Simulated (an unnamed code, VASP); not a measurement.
## Pt in VASP and in the unnamed code

```
Pt
1.0
    -1.57305    1.57305    1.57305
     1.57305   -1.57305    1.57305
     1.57305    1.57305   -1.57305
Pt
1
Direct
  0.00000 0.00000 0.00000
```

Alike in both runs: task relaxation of cell and atoms; functional r2SCAN; k mesh 24 × 24 × 24; occupations gaussian, width 0.1 eV; no spin polarisation.

|  | VASP | unnamed code |
| --- | --- | --- |
| version | VASP 6.6.1 | unnamed code |
| potentials or method | VASP PAW PBE potentials, release 64 (Pt) | scalar-relativistic, plane waves, PAW |
| plane-wave cutoff (eV) | 600 | 500 |
| valence electrons in the cell | 10 | 18 |

|  | VASP | unnamed code | unnamed code less VASP |
| --- | --- | --- | --- |
| gap on the k mesh at the Fermi level, each at its own relaxed structure (eV) | none | none | - |
| relaxed volume (Å³/atom) | 15.52 | 15.48 | -0.039 |
| relaxed length of the cell vector where the two differ most in proportion (Å) | 2.722 | 2.719 | -0.0023 |

VASP's potentials were made for PBE, not for r2SCAN. A gap of «none» marks a metal or a gap that the smearing closes. VASP's potentials hold 10 valence electrons a cell and the unnamed code's 18, so a difference there can come from the potentials and not from the codes.

Spin-orbit coupling is off throughout.
